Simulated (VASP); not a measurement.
Write the native input for VASP 6.6.1 that does the following.

```
Task                   : single point
Functional             : PBE
Dispersion             : D3(BJ)
Potentials or basis    : VASP PAW PBE potentials, release 64 (O, H)
Cutoff                 : 520 eV
k mesh                 : 4 × 4 × 1
Occupations            : gaussian, width 0.1 eV
Spin                   : no spin polarisation
Dipole correction      : yes
Further INCAR settings : ALGO = Normal; EDIFF = 1e-06; NBANDS = 11; NELMDL = -8
```

The structure of OH2 lies in POSCAR:

```
H2O
1.0
    5.4721979736      0.0000000000      0.0000000000
   -1.8240659912      5.1592377269      0.0000000000
    0.0000000000      0.0000000000     23.2899309356
O H
1 2
Direct
    0.2446864298      0.2163610585      0.6345887989
    0.1079249294      0.0452438731      0.6353704476
    0.4074304330      0.1797824779      0.6395529822
```

One way to write it, as run:

INCAR

```
PREC     = Accurate       # precision mode
ENCUT    = 520            # plane-wave cutoff, eV
EDIFF    = 1E-6           # SCF threshold, eV
ISMEAR   = 0              # smearing method
SIGMA    = 0.1            # smearing width, eV
LREAL    = False          # projectors in reciprocal space
LASPH    = True           # aspherical terms in the spheres
NELM     = 120            # most SCF steps
ALGO     = Normal         # electronic algorithm
ISIF     = 2              # what is computed and relaxed
LWAVE    = False          # write WAVECAR
LCHARG   = True           # write CHGCAR
LDIPOL   = True         
IDIPOL   = 3            
DIPOL    = 0.5 0.5 0.637
GGA      = PE             # functional
IVDW     = 12             # dispersion correction
LELF     = True           # ELF
LVHAR    = True         
LVACPOTAV= True         
NBANDS   = 11             # bands
GGA_COMPAT= False        
NELMDL   = -8
```

KPOINTS

```
regular mesh
0
Gamma
  4 4 1
```

Potentials or basis: VASP PAW PBE potentials, release 64 (O, H).

The run is started by

```bash
$ cat potpaw_PBE.64/O/POTCAR potpaw_PBE.64/H/POTCAR > POTCAR
$ mpirun -np 1 vasp_std > vasp.out
```

It gave:

```
Largest force                          : 0.632 eV/Å
Gap between the frontier levels        : 5.41 eV (least direct gap 5.42 eV)
Dispersion energy per atom             : -0.004 eV
Ionisation potential of the upper face : 7.25 eV
```

Wall time 4 min on 1 thread of Intel Xeon 8481C (shared host), peak memory 0.67 GiB.
